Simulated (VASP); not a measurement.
# Lu2Tl (P1) in VASP: single point with PBE

Aim: the single point of Lu2Tl with PBE.

Program: VASP 6.6.1. These are calculated values, not measurements. Logs are shortened: lines on timing, memory, paths and dates and some standing lists are left out, and cuts for length are marked.

### 1 The cell of the first run

The typed cell holds 6 atoms: a = 5.295 Å, b = 5.295 Å, c = 6.597 Å, α = 90.00°, β = 90.00°, γ = 120.00°.

### 2 Single point, PBE

File INCAR:

```
ALGO = Normal
EDIFF = 1E-6
ENCUT = 520
GGA = PE
ISIF = 2
ISMEAR = 0
LASPH = True
LCHARG = False
LREAL = False
LWAVE = False
NBANDS = 72
NELM = 80
PREC = Accurate
SIGMA = 0.1
```

File KPOINTS:

```
k-points
0
Gamma
  3 3 2
```

File POSCAR:

```
Lu2Tl
1.0
    5.2951660000      0.0000000000      0.0000000000
   -2.6475830000      4.5857500000      0.0000000000
    0.0000000000      0.0000000000      6.5970980000
Lu Tl
4 2
Direct
    0.3316347702      0.6568153519      0.7512403181
    0.6561498313      0.3302273347      0.2491572810
    0.0026521953     -0.0000752331     -0.0004339787
    0.0052718158      0.0023304803      0.5031756387
    0.3335335359      0.6723190318      0.2463440743
    0.6689790310      0.3359101565      0.7521673924
```

Potentials or basis: VASP PAW PBE potentials, release 64 (Lu, Tl_d).

Started as:

```
$ cat potpaw_PBE.64/Lu/POTCAR potpaw_PBE.64/Tl_d/POTCAR > POTCAR
$ mpirun -np 1 vasp_std > vasp.out
```

OUTCAR:

```text
EDIFF = 1E-6
   ENCUT = 520
   GGA = PE
   ISIF = 2
   ISMEAR = 0
   LASPH = True
   LREAL = False
   NELM = 80
   PREC = Accurate

 ion  position               nearest neighbor table
   1  0.332  0.657  0.751-   6 3.02   6 3.04   6 3.11   5 3.27   5 3.33   4 3.42   3 3.43   3 3.49
                             4 3.49   3 3.49   4 3.50
   2  0.656  0.330  0.249-   5 3.02   5 3.05   5 3.11   6 3.28   6 3.32   3 3.42   4 3.42   3 3.49
                             4 3.51   3 3.51   4 3.53
   3  0.003  1.000  1.000-   4 3.27   4 3.32   2 3.42   1 3.43   5 3.43   6 3.45   6 3.46   5 3.47
                             6 3.48   2 3.49   1 3.49   5 3.49   1 3.49   2 3.51
   4  0.005  0.002  0.503-   3 3.27   3 3.32   1 3.42   2 3.42   6 3.46   5 3.46   6 3.47   6 3.48
                             1 3.49   1 3.50   5 3.51   2 3.51   5 3.52   2 3.53
   5  0.334  0.672  0.246-   2 3.02   2 3.05   2 3.11   1 3.27   1 3.33   3 3.43   4 3.46   3 3.47
                             3 3.49   4 3.51   4 3.52
   6  0.669  0.336  0.752-   1 3.02   1 3.04   1 3.11   2 3.28   2 3.32   3 3.45   4 3.46   3 3.46
                             4 3.47   3 3.48   4 3.48

  LATTYP: Found a hexagonal cell.
 ALAT       =     5.2951660000
 C/A-ratio  =     1.2458718008

  Lattice vectors:

 A1 = (   5.2951660000,   0.0000000000,   0.0000000000)
 A2 = (  -2.6475830000,   4.5857500000,   0.0000000000)
 A3 = (   0.0000000000,   0.0000000000,   6.5970980000)

Analysis of symmetry for initial positions (statically):
=====================================================================
 Subroutine PRICEL returns:
 Original cell was already a primitive cell.

 Routine SETGRP: Setting up the symmetry group for a
 hexagonal supercell.

 Subroutine GETGRP returns: Found  1 space group operations
 (whereof  1 operations were pure point group operations)
 out of a pool of 24 trial point group operations.

The static configuration has the point symmetry C_1 .

Analysis of symmetry for dynamics (positions and initial velocities):
=====================================================================
 Subroutine PRICEL returns:
 Original cell was already a primitive cell.

 Routine SETGRP: Setting up the symmetry group for a
 hexagonal supercell.

 Subroutine GETGRP returns: Found  1 space group operations
 (whereof  1 operations were pure point group operations)
 out of a pool of 24 trial point group operations.

The dynamic configuration has the point symmetry C_1 .

[... 92 lines left out ...]
   LREAL  =      F    real-space projection
   EDIFFG = 0.1E-04   stopping-criterion for IOM
   NSW    =      0    number of steps for IOM
   IBRION =     -1    ionic relax: 0-MD 1-quasi-New 2-CG
   NFREE  =      0    steps in history (QN), initial steepest desc. (CG)
   ISIF   =      2    stress and relaxation
   ISYM   =      2    0-nonsym 1-usesym 2-fastsym
   POTIM  = 0.5000    time-step for ionic-motion
   TEBEG  =    0.0;   TEEND  =   0.0 temperature during run
   PSTRESS=    0.0 pullay stress
   NELECT =     126.0000    total number of electrons
   NUPDOWN=      -1.0000    fix difference up-down
   EMIN   =  10.00;   EMAX   =-10.00  energy-range for DOS
   EFERMI =   0.00;   METHOD = LEGACY
   ISMEAR =     0;   SIGMA  =   0.10  broadening in eV -4-tet -1-fermi 0-gaus
   EFERMI_NEDOS =   21; number of points for ismear=-14 and -15
   IALGO  =     38    algorithm
   IMIX   =      4    mixing-type and parameters
     AMIX     =   0.40;   BMIX     =  1.00
     AMIX_MAG =   1.60;   BMIX_MAG =  1.00
  volume/ion in A,a.u.               =      26.70       180.17
  Fermi-wavevector in a.u.,A,eV,Ry     =   1.511184  2.855724 31.071318  2.283677
  Thomas-Fermi vector in A             =   2.621275
   LORBIT       =      0    0 simple, 1 ext, 2 COOP (PROOUT), +10 PAW based schemes
   GGA     = PE    functional components
   LHFCALC =     F    Hartree Fock is set to
   AEXX    =    0.0000 exact exchange contribution
   IVDW    =     0    specifies the selected vdW correction
   LEPSILON=     F    determine dielectric tensor
   LRPA    =     F    only Hartree local field effects (RPA)
 non-spin polarized calculation
 Gauss-broadening in eV      SIGMA  =   0.10
  energy-cutoff  :      520.00
  volume of cell :      160.19
 maximum number of plane-waves:      4328
   NGX = 19   NGY = 19   NGZ = 25

 number of electron     125.9999989 magnetization

 Free energy of the ion-electron system (eV)
  ---------------------------------------------------
  ext. energy  EPLUGINS =         0.00000000
  ---------------------------------------------------
  free energy    TOTEN  =       -23.70209688 eV

  energy without entropy =      -23.64605778  energy(sigma->0) =      -23.67407733

 E-fermi :   4.5050     XC(G=0): -10.9280

 val. band max:        4.3924925105   @ k =   0.0000   0.0000   0.0000
 cond. band min:       4.5127072510   @ k =   0.3333   0.0000   0.0000
 fundamental gap:      0.1202147406
 Fermi energy:         4.5050098465

 k-point     1 :       0.0000    0.0000    0.0000
  band No.  band energies     occupation
      1     -52.3274      2.00000
      2     -52.2849      2.00000
      3     -52.2575      2.00000
      4     -52.2371      2.00000
      5     -23.0940      2.00000
      6     -23.0856      2.00000
[... 739 lines left out ...]
     71       7.5219      0.00000
     72       7.6115      0.00000

------------------------ aborting loop because EDIFF is reached ----------------------------------------

  FORCE on cell =-STRESS in cart. coord.  units (eV):
  Direction    XX          YY          ZZ          XY          YZ          ZX
  --------------------------------------------------------------------------------------
  -------------------------------------------------------------------------------------
  Total        0.4389839      0.5810878      0.6133422      0.0626812      0.0082214      0.0011297
  in kB        4.3905228      5.8117839      6.1343786      0.6269093      0.0822263      0.0112991
  external PRESSURE =       5.4455618 kB  Pullay stress =       0.0000000 kB

 VOLUME and BASIS-vectors are now :
 -----------------------------------------------------------------------------
  energy-cutoff  :      520.00
  volume of cell :      160.19
      direct lattice vectors                 reciprocal lattice vectors
     5.295166000  0.000000000  0.000000000     0.188851492  0.109033419  0.000000000
    -2.647583000  4.585750000  0.000000000     0.000000000  0.218066837  0.000000000
     0.000000000  0.000000000  6.597098000     0.000000000  0.000000000  0.151581802

 POSITION                                       TOTAL-FORCE (eV/Angst)
 -----------------------------------------------------------------------------------
      0.01709      3.01199      4.95601         0.008120      0.284371     -0.064980
      2.60012      1.51434      1.64372         0.205471      0.224389      0.071818
     -2.63334      4.58540      6.59423        -0.094004     -0.047762      0.011402
      0.02174      0.01069      3.31950        -0.117329     -0.088294     -0.069383
     -0.01391      3.08309      1.62516        -0.063548     -0.173510      0.109796
      2.65300      1.54040      4.96212         0.061290     -0.199193     -0.058654
 -----------------------------------------------------------------------------------
    total drift:                               -0.001231     -0.000421      0.000640

  FREE ENERGIE OF THE ION-ELECTRON SYSTEM (eV)
  ---------------------------------------------------
  free  energy   TOTEN  =       -23.7020968792 eV

  energy  without entropy=      -23.6460577823  energy(sigma->0) =      -23.67407733
```

OSZICAR:

```text
N       E                     dE             d eps       ncg     rms          rms(c)
DAV:   1     0.186033848151E+04    0.18603E+04   -0.38934E+04  2112   0.572E+03
DAV:   2     0.303284637886E+03   -0.15571E+04   -0.14877E+04  2032   0.140E+03
DAV:   3     0.162948774534E+02   -0.28699E+03   -0.27907E+03  1520   0.344E+02
DAV:   4    -0.216318464947E+02   -0.37927E+02   -0.37148E+02  1872   0.970E+01
DAV:   5    -0.243271041220E+02   -0.26953E+01   -0.26704E+01  2360   0.216E+01    0.103E+01
DAV:   6    -0.238392737398E+02    0.48783E+00   -0.25747E+00  2176   0.142E+01    0.489E+00
DAV:   7    -0.237102706568E+02    0.12900E+00   -0.75051E-01  2160   0.129E+01    0.170E+00
DAV:   8    -0.236995917570E+02    0.10679E-01   -0.13497E-01  2224   0.393E+00    0.738E-01
DAV:   9    -0.237012887508E+02   -0.16970E-02   -0.62439E-02  1912   0.229E+00    0.271E-01
DAV:  10    -0.237018485382E+02   -0.55979E-03   -0.90965E-03  1992   0.147E+00    0.165E-01
DAV:  11    -0.237018816197E+02   -0.33081E-04   -0.20340E-03  2376   0.191E+00    0.437E-02
DAV:  12    -0.237020752317E+02   -0.19361E-03   -0.18441E-03  1768   0.362E-01    0.285E-02
DAV:  13    -0.237020892468E+02   -0.14015E-04   -0.26217E-04  1744   0.354E-01    0.176E-02
DAV:  14    -0.237020943399E+02   -0.50931E-05   -0.56776E-05  1832   0.142E-01    0.607E-03
DAV:  15    -0.237020971897E+02   -0.28498E-05   -0.27320E-05  1512   0.439E-02    0.358E-03
DAV:  16    -0.237020968792E+02    0.31053E-06   -0.27271E-06  1208   0.422E-02
   1 F= -.23702097E+02 E0= -.23674077E+02  d E =-.560391E-01
```

It took 2.6 min on 1 thread of AMD EPYC 7R43 (Zen 3), shared host; peak memory 0.28 GiB.

What came out:

```
Free energy            : -23.7021 eV
Pressure               : 0.5 GPa
Largest force          : 0.313 eV/Å
Band gap on the k mesh : zero (band 63 reaches 4.92 eV, above the bottom of band 64 at 4.33 eV)
```

Forces on the atoms (eV/Å):
```
Lu   0.008  0.284 -0.065
Lu   0.205  0.224  0.072
Lu  -0.094 -0.048  0.011
Lu  -0.117 -0.088 -0.069
Tl  -0.064 -0.174  0.110
Tl   0.061 -0.199 -0.059
```

Levels at points of the mesh, in eV from the Fermi level:
```tsv
k point	band 58	band 59	band 60	band 61	band 62	band 63	band 64	band 65	band 66	band 67
(0.00, 0.00, 0.00)	-2.14	-2.13	-1.28	-0.92	-0.87	-0.21	-0.17	-0.13	-0.11	0.85
(0.00, 0.00, 0.50)	-1.83	-1.77	-1.76	-1.74	-1.72	0.07	0.10	0.11	0.14	0.34
```

Caveat: the k points lie up to 0.48 Å⁻¹ apart; spin-orbit coupling is left out, which moves the levels of the heavy elements.
